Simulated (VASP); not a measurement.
# Ta in VASP: a series of runs

Runs on Ta. Level: PBE. Tasks: single point, relaxation of cell and atoms.

Program: VASP 6.6.1. These are calculated values, not measurements. Logs are shortened: lines on timing, memory, paths and dates and some standing lists are left out, and cuts for length are marked.

### Step 1. The cell of the first run

The typed cell holds 2 atoms: a = 2.883 Å, b = 2.883 Å, c = 4.671 Å, α = 90.00°, β = 90.00°, γ = 109.11°.

### Step 2. Single point, PBE (atoms taken out, then relaxed in part)

File INCAR:

```
ALGO = Normal
EDIFF = 1E-6
ENCUT = 520
GGA = PE
ISIF = 2
ISMEAR = 0
LASPH = T
LCHARG = F
LREAL = F
LWAVE = F
NBANDS = 18
NELM = 60
PREC = Accurate
SIGMA = 0.1
```

File KPOINTS:

```
k-points
0
Gamma
  6 6 4
```

File POSCAR:

```
Ta
1.0
    1.6718366015     -2.3484497245      0.0000000000
    1.6718366015      2.3484497245      0.0000000000
    0.0000000000      0.0000000000      4.6711318604
Ta
2
Direct
    0.0000000000      0.5000000000      0.2500423661
    0.5000000000      0.0000000000      0.7499576339
```

Potentials or basis: VASP PAW PBE potentials, release 64 (Ta_pv).

Launch:

```
> cat potpaw_PBE.64/Ta_pv/POTCAR > POTCAR
> mpirun -np 1 vasp_std > vasp.out
```

OUTCAR:

```text
EDIFF = 1E-6
   ENCUT = 520
   GGA = PE
   ISIF = 2
   ISMEAR = 0
   LASPH = T
   LREAL = F
   NELM = 60
   PREC = Accurate

 ion  position               nearest neighbor table
   1  0.000  0.500  0.250-   2 2.87   2 2.87   2 2.87   2 2.87   2 3.31   2 3.31   2 3.31   2 3.31

   2  0.500  0.000  0.750-   1 2.87   1 2.87   1 2.87   1 2.87   1 3.31   1 3.31   1 3.31   1 3.31

  LATTYP: Found a base centered orthorhombic cell.
 ALAT       =     3.3436732030
 B/A-ratio  =     1.4047124715
 C/A-ratio  =     1.3970060998

  Lattice vectors:

 A1 = (   1.6718366015,  -2.3484497245,   0.0000000000)
 A2 = (   1.6718366015,   2.3484497245,   0.0000000000)
 A3 = (   0.0000000000,   0.0000000000,   4.6711318604)

Analysis of symmetry for initial positions (statically):
=====================================================================
 Subroutine PRICEL returns:
 Original cell was already a primitive cell.

 Routine SETGRP: Setting up the symmetry group for a
 base centered orthorhombic supercell.

 Subroutine GETGRP returns: Found  8 space group operations
 (whereof  4 operations were pure point group operations)
 out of a pool of  8 trial point group operations.

The static configuration has the point symmetry D_2 .
 The point group associated with its full space group is D_2h.

Analysis of symmetry for dynamics (positions and initial velocities):
=====================================================================
 Subroutine PRICEL returns:
 Original cell was already a primitive cell.

 Routine SETGRP: Setting up the symmetry group for a
 base centered orthorhombic supercell.

 Subroutine GETGRP returns: Found  8 space group operations
 (whereof  4 operations were pure point group operations)
 out of a pool of  8 trial point group operations.

The dynamic configuration has the point symmetry D_2 .
 The point group associated with its full space group is D_2h.

 Subroutine INISYM returns: Found  8 space group operations
 (whereof  4 operations are pure point group operations),
 and found     1 'primitive' translations

----------------------------------------------------------------------------------------

                                     Primitive cell

  volume of cell :      36.6798

  direct lattice vectors                    reciprocal lattice vectors
     1.671836601 -2.348449725  0.000000000     0.299072289 -0.212906410  0.000000000
     1.671836601  2.348449725  0.000000000     0.299072289  0.212906410  0.000000000
     0.000000000  0.000000000  4.671131860     0.000000000  0.000000000  0.214080876

  length of vectors
     2.882751070  2.882751070  4.671131860     0.367114933  0.367114933  0.214080876

  position of ions in fractional coordinates (direct lattice)
     0.000000000  0.500000000  0.250042366
     0.500000000  0.000000000  0.749957634

  ion indices of the primitive-cell ions
   primitive index   ion index
                 1           1
                 2           2

----------------------------------------------------------------------------------------

 KPOINTS: k-points

Automatic generation of k-mesh.
 Grid dimensions read from file:
 generate k-points for:    6    6    4

 Generating k-lattice:

  Cartesian coordinates                     Fractional coordinates (reciprocal lattice)
     0.049845382 -0.035484402  0.000000000     0.166666667  0.000000000  0.000000000
     0.049845382  0.035484402  0.000000000     0.000000000  0.166666667  0.000000000
     0.000000000  0.000000000  0.053520219     0.000000000  0.000000000  0.250000000

  Length of vectors
     0.061185822  0.061185822  0.053520219

  Shift w.r.t. Gamma in fractional coordinates (k-lattice)
     0.000000000  0.000000000  0.000000000

 Subroutine IBZKPT returns following result:
 ===========================================

 Found     39 irreducible k-points:

 Following reciprocal coordinates:
            Coordinates               Weight
  0.000000  0.000000  0.000000      1.000000
  0.166667  0.000000  0.000000      4.000000
  0.333333  0.000000  0.000000      4.000000
  0.500000  0.000000  0.000000      2.000000
  0.166667  0.166667  0.000000      2.000000
  0.333333  0.166667  0.000000      4.000000
[... 16 lines left out ...]
  0.333333  0.333333  0.250000      4.000000
  0.500000  0.333333  0.250000      8.000000
 [... further k-points ...]
   k-points           NKPTS =     39   k-points in BZ     NKDIM =     39   number of bands    NBANDS=     18
   number of dos      NEDOS =    301   number of ions     NIONS =      2
   total plane-waves  NPLWV =  20736
   dimension x,y,z NGX =    24 NGY =   24 NGZ =   36
   dimension x,y,z NGXF=    48 NGYF=   48 NGZF=   72
   ions per type =               2
   NGX,Y,Z   is equivalent  to a cutoff of  13.84, 13.84, 12.81 a.u.
   NGXF,Y,Z  is equivalent  to a cutoff of  27.68, 27.68, 25.62 a.u.
 SYSTEM =  unknown system
   PREC   = accura    normal or accurate (medium, high low for compatibility)
   ISTART =      0    job   : 0-new  1-cont  2-samecut
   ICHARG =      2    charge: 1-file 2-atom 10-const
   ISPIN  =      1    spin polarized calculation?
   LNONCOLLINEAR =      F non collinear calculations
   LSORBIT =      F    spin-orbit coupling
   LASPH  =      T    aspherical Exc in radial PAW
   ENCUT  =  520.0 eV  38.22 Ry    6.18 a.u.   5.36  5.36  8.69*2*pi/ulx,y,z
   NELM   =     60;   NELMIN=  2; NELMDL= -5     # of ELM steps
   EDIFF  = 0.1E-05   stopping-criterion for ELM
   LREAL  =      F    real-space projection
   EDIFFG = 0.1E-04   stopping-criterion for IOM
   NSW    =      0    number of steps for IOM
   IBRION =     -1    ionic relax: 0-MD 1-quasi-New 2-CG
   NFREE  =      0    steps in history (QN), initial steepest desc. (CG)
   ISIF   =      2    stress and relaxation
   ISYM   =      2    0-nonsym 1-usesym 2-fastsym
   POTIM  = 0.5000    time-step for ionic-motion
   TEBEG  =    0.0;   TEEND  =   0.0 temperature during run
   PSTRESS=    0.0 pullay stress
   NELECT =      22.0000    total number of electrons
   NUPDOWN=      -1.0000    fix difference up-down
   EMIN   =  10.00;   EMAX   =-10.00  energy-range for DOS
   EFERMI =   0.00;   METHOD = LEGACY
   ISMEAR =     0;   SIGMA  =   0.10  broadening in eV -4-tet -1-fermi 0-gaus
   EFERMI_NEDOS =   21; number of points for ismear=-14 and -15
   IALGO  =     38    algorithm
   IMIX   =      4    mixing-type and parameters
     AMIX     =   0.40;   BMIX     =  1.00
     AMIX_MAG =   1.60;   BMIX_MAG =  1.00
  volume/ion in A,a.u.               =      18.34       123.76
  Fermi-wavevector in a.u.,A,eV,Ry     =   1.380617  2.608988 25.934122  1.906104
  Thomas-Fermi vector in A             =   2.505478
   LORBIT       =      0    0 simple, 1 ext, 2 COOP (PROOUT), +10 PAW based schemes
   GGA     = PE    functional components
   LHFCALC =     F    Hartree Fock is set to
   AEXX    =    0.0000 exact exchange contribution
   IVDW    =     0    specifies the selected vdW correction
   LEPSILON=     F    determine dielectric tensor
   LRPA    =     F    only Hartree local field effects (RPA)
 non-spin polarized calculation
 Gauss-broadening in eV      SIGMA  =   0.10
  energy-cutoff  :      520.00
  volume of cell :       36.68
 maximum number of plane-waves:      1011
 NGX is ok and might be reduce to    24
   NGX = 11   NGY = 11   NGZ = 17

 number of electron      22.0000000 magnetization

 Free energy of the ion-electron system (eV)
  ---------------------------------------------------
  ext. energy  EPLUGINS =         0.00000000
  ---------------------------------------------------
  free energy    TOTEN  =       -23.57332195 eV

  energy without entropy =      -23.55413066  energy(sigma->0) =      -23.56372631

 E-fermi :   5.2960     XC(G=0): -12.5268

 val. band max:        5.2912968914   @ k =   0.5000   0.1667   0.5000
 cond. band min:       5.3160532904   @ k =  -0.3333   0.3333   0.0000
 fundamental gap:      0.0247563990
 Fermi energy:         5.2960323225

 k-point     1 :       0.0000    0.0000    0.0000
  band No.  band energies     occupation
      1     -28.9053      2.00000
      2     -28.1763      2.00000
      3     -27.8363      2.00000
      4     -27.8263      2.00000
      5     -27.8036      2.00000
      6     -27.7897      2.00000
[... 10 lines left out ...]
     17      10.1677      0.00000
     18      13.0212      0.00000

 k-point     2 :       0.1667    0.0000    0.0000
  band No.  band energies     occupation
      1     -28.8117      2.00000
      2     -28.2771      2.00000
      3     -28.0390      2.00000
      4     -27.9213      2.00000
      5     -27.8431      2.00000
      6     -27.8337      2.00000
[... 10 lines left out ...]
     17      10.4583      0.00000
     18      14.1949      0.00000

 k-point     3 :       0.3333    0.0000    0.0000
  band No.  band energies     occupation
      1     -28.5750      2.00000
      2     -28.5682      2.00000
      3     -28.4732      2.00000
      4     -28.0059      2.00000
      5     -27.9616      2.00000
      6     -27.8811      2.00000
[... 10 lines left out ...]
     17       9.9429      0.00000
     18      13.8774      0.00000

 k-point     4 :       0.5000    0.0000    0.0000
  band No.  band energies     occupation
      1     -28.7093      2.00000
      2     -28.7093      2.00000
      3     -28.2667      2.00000
      4     -28.2667      2.00000
      5     -27.9327      2.00000
      6     -27.9327      2.00000
[... 375 lines left out ...]
      4     -28.0352      2.00000
      5     -27.9535      2.00000
      6     -27.9256      2.00000
[... 10 lines left out ...]
     17      10.7272      0.00000
     18      10.9424      0.00000

 k-point    23 :       0.3333    0.3333    0.2500
  band No.  band energies     occupation
      1     -28.6700      2.00000
      2     -28.6110      2.00000
      3     -28.4973      2.00000
      4     -28.4237      2.00000
      5     -28.1583      2.00000
      6     -27.9582      2.00000
[... 10 lines left out ...]
     17      12.7383      0.00000
     18      13.6162      0.00000

 k-point    24 :       0.5000    0.3333    0.2500
  band No.  band energies     occupation
      1     -28.7639      2.00000
      2     -28.6797      2.00000
      3     -28.4715      2.00000
      4     -28.3305      2.00000
      5     -28.2840      2.00000
      6     -27.9123      2.00000
[... 10 lines left out ...]
     17      13.3641      0.00000
     18      13.6397      0.00000

 [... further k-points ...]

------------------------ aborting loop because EDIFF is reached ----------------------------------------

  FORCE on cell =-STRESS in cart. coord.  units (eV):
  Direction    XX          YY          ZZ          XY          YZ          ZX
  --------------------------------------------------------------------------------------
  -------------------------------------------------------------------------------------
  Total        0.0402449      0.0109181     -0.0099185      0.0000000      0.0000000      0.0000000
  in kB        1.7579007      0.4769044     -0.4332412      0.0000000      0.0000000      0.0000000
  external PRESSURE =       0.6005213 kB  Pullay stress =       0.0000000 kB

 VOLUME and BASIS-vectors are now :
 -----------------------------------------------------------------------------
  energy-cutoff  :      520.00
  volume of cell :       36.68
      direct lattice vectors                 reciprocal lattice vectors
     1.671836601 -2.348449725  0.000000000     0.299072289 -0.212906410  0.000000000
     1.671836601  2.348449725  0.000000000     0.299072289  0.212906410  0.000000000
     0.000000000  0.000000000  4.671131860     0.000000000  0.000000000  0.214080876

 POSITION                                       TOTAL-FORCE (eV/Angst)
 -----------------------------------------------------------------------------------
      0.83592      1.17422      1.16798        -0.000000      0.000000     -0.001670
      0.83592     -1.17422      3.50315         0.000000      0.000000      0.001670
 -----------------------------------------------------------------------------------
    total drift:                                0.000000     -0.000000     -0.000000

  FREE ENERGIE OF THE ION-ELECTRON SYSTEM (eV)
  ---------------------------------------------------
  free  energy   TOTEN  =       -23.5733219547 eV

  energy  without entropy=      -23.5541306572  energy(sigma->0) =      -23.56372631
```

It took 16 s on 1 thread of Intel Xeon 6975P-C (Granite Rapids), shared host; peak memory 0.15 GiB.

Results:

- Free energy: -23.5733 eV
- Pressure: 0.1 GPa
- Band gap on the k mesh: zero (bands 11 and 12 overlap by 2.54 eV)

Stress tensor (GPa, compression positive):
```
 0.18  0.00  0.00
 0.00  0.05  0.00
 0.00  0.00 -0.04
```

Caveat: the k points lie up to 0.38 Å⁻¹ apart, too coarse for converged energies and pressures of a metal; the cell differs from its parent crystal (atoms taken out, then relaxed in part); spin-orbit coupling is left out, which moves the levels of the heavy elements.

### Step 3. Single point, PBE (atoms taken out, then relaxed in part)

File INCAR:

```
SYSTEM = Ta
  PREC = Accurate
  ENCUT = 520
  EDIFF = 1E-7
  ISMEAR = 0
  SIGMA = 0.1
  LREAL = .FALSE.
  LASPH = .TRUE.
  NELM = 60
  ALGO = Fast
  ISIF = 2
  LWAVE = .FALSE.
  LCHARG = .FALSE.
  GGA = PE
  NBANDS = 18
```

File KPOINTS:

```
regular mesh
0
G
  14 14 8
  0 0 0
```

File POSCAR:

```
Ta
1.0
    1.6613195487     -2.3422453664      0.0000000000
    1.6613195487      2.3422453664      0.0000000000
    0.0000000000      0.0000000000      4.6983109055
Ta
2
Direct
    0.0000000000      0.5000000000      0.2499994857
    0.5000000000      0.0000000000      0.7500005143
```

Potentials or basis: VASP PAW PBE potentials, release 64 (Ta_pv).

Launch:

```
> cat potpaw_PBE.64/Ta_pv/POTCAR > POTCAR
> mpirun -np 1 vasp_std > vasp.out
```

It took 2.3 min on 1 thread of Intel Xeon 6975P-C (Granite Rapids), shared host; peak memory 0.27 GiB.

The run converged. Its results:

```yaml
Free_energy: -23.6377 eV
Pressure: 0.1 GPa
Band_gap_on_the_k_mesh: zero (bands 11 and 12 overlap by 2.89 eV)
```

Levels at points of the mesh, in eV from the Fermi level:
| k point | band 8 | band 9 | band 10 | band 11 | band 12 | band 13 | band 14 | band 15 |
| --- | --- | --- | --- | --- | --- | --- | --- | --- |
| (0.00, 0.00, 0.00) | -4.32 | -1.52 | 0.70 | 0.74 | 0.75 | 1.50 | 3.86 | 3.94 |
| (0.50, 0.00, 0.00) | -3.07 | -1.41 | -1.41 | -0.56 | -0.56 | 3.57 | 3.57 | 4.71 |
| (0.50, 0.50, 0.00) | -3.72 | -3.71 | -1.51 | 1.55 | 3.82 | 4.82 | 6.68 | 6.71 |
| (0.00, 0.00, 0.50) | -5.60 | -0.56 | -0.55 | -0.09 | -0.09 | 3.29 | 3.29 | 3.41 |
| (0.50, 0.00, 0.50) | -4.31 | -1.49 | -1.49 | 1.51 | 1.51 | 3.82 | 3.82 | 4.83 |
| (0.50, 0.50, 0.50) | -2.89 | -1.86 | -1.86 | 1.09 | 1.09 | 1.71 | 1.71 | 7.19 |

Caveat: the cell differs from its parent crystal (atoms taken out, then relaxed in part); spin-orbit coupling is left out, which moves the levels of the heavy elements.

### Step 4. Relaxation of cell and atoms, PBE (atoms taken out)

File INCAR:

```
PREC = Accurate
ENCUT = 600
EDIFF = 1E-7
ISMEAR = 0
SIGMA = 0.1
LREAL = F
LASPH = T
NELM = 60
ALGO = Fast
ISIF = 3
LWAVE = F
LCHARG = F
GGA = PE
IBRION = 2
NSW = 90
EDIFFG = -0.025
```

File KPOINTS:

```
Automatic mesh
0
Gamma
  14 14 8
```

File POSCAR:

```
Ta
1.0
    1.6718366015     -2.3484497245      0.0000000000
    1.6718366015      2.3484497245      0.0000000000
    0.0000000000      0.0000000000      4.6711318604
Ta
2
Direct
    0.0000000000      0.5000000000      0.2500423661
    0.5000000000      0.0000000000      0.7499576339
```

Launch:

```
> cat potpaw_PBE.64/Ta_pv/POTCAR > POTCAR
> mpirun -np 1 vasp_std > vasp.out
```

Wall time 6.9 min (1 thread of Intel Xeon 6975P-C (Granite Rapids), shared host); peak memory 0.3 GiB.

It converged, with:

```
Free energy                           : -23.6382 eV
Relaxed volume                        : 18.29 Å³/atom
Relaxed cell                          : a = 2.871 Å, b = 2.871 Å, c = 4.699 Å, α = 90.00°, β = 90.00°, γ = 109.21°
Space group after relaxing (to 0.1 Å) : Im-3m (No. 229)
Energy gained by relaxing             : 0.7 meV/atom
Ionic steps                           : 5
Pressure after relaxing               : 0.0 GPa
Band gap on the k mesh                : zero (bands 11 and 12 overlap by 2.90 eV)
```

Stress tensor (GPa, compression positive):
```
-0.11  0.00  0.00
 0.00  0.18  0.00
 0.00  0.00 -0.01
```

Step by step:
```tsv
step	energy change (eV)	largest force (eV/Å)	pressure (GPa)	volume (Å³)
1	0.0000	0.0024	-0.52	36.68
2	-0.0004	0.0012	1.27	36.36
3	-0.0008	0.0018	0.49	36.49
4	-0.0012	0.0000	-0.15	36.62
5	-0.0013	0.0005	0.02	36.58
```

Final structure:
```
Ta
1.0
     1.66306   -2.34051    0.00000
     1.66306    2.34051    0.00000
     0.00000    0.00000    4.69908
Ta
2
Direct
  0.00000 0.50000 0.25001
  0.50000 0.00000 0.74999
```

Levels at points of the mesh, in eV from the Fermi level:
```
           k point  band 8  band 9  band 10  band 11  band 12  band 13  band 14  band 15
(0.00, 0.00, 0.00)   -4.31   -1.54     0.69     0.75     0.75     1.50     3.88     3.92
(0.50, 0.00, 0.00)   -3.07   -1.42    -1.42    -0.56    -0.56     3.58     3.58     4.69
(0.50, 0.50, 0.00)   -3.72   -3.71    -1.52     1.56     3.83     4.82     6.67     6.70
(0.00, 0.00, 0.50)   -5.60   -0.57    -0.57    -0.09    -0.09     3.29     3.29     3.43
(0.50, 0.00, 0.50)   -4.31   -1.49    -1.49     1.51     1.51     3.80     3.80     4.82
(0.50, 0.50, 0.50)   -2.89   -1.85    -1.85     1.08     1.08     1.71     1.71     7.19
```

Caveat: the cell differs from its parent crystal (atoms taken out); spin-orbit coupling is left out, which moves the levels of the heavy elements.

### Step 5. Summary

| task | cell | k mesh | cutoff (eV) | gap on the mesh (eV) | pressure (GPa) |
| --- | --- | --- | --- | --- | --- |
| single point | a = 2.883, b = 2.883, c = 4.671 Å, angles 90.0, 90.0, 109.1°, 2 atoms | 6 × 6 × 4 | 520 | none | 0.1 |
| single point | a = 2.872, b = 2.872, c = 4.698 Å, angles 90.0, 90.0, 109.3°, 2 atoms | 14 × 14 × 8 | 520 | none | 0.1 |
| relaxation of cell and atoms | relaxed from a = 2.883, b = 2.883, c = 4.671 Å, angles 90.0, 90.0, 109.1°, 2 atoms | 14 × 14 × 8 | 600 | none | 0.0 |

Alike in all rows: level PBE; potentials or basis VASP PAW PBE potentials, release 64 (Ta_pv); no spin polarisation; smearing gaussian 0.1 eV.

Caveats: some runs use coarse meshes; spin-orbit coupling is left out, which moves the levels of the heavy elements.

Absolute energies hang on the potentials; compare differences alone.
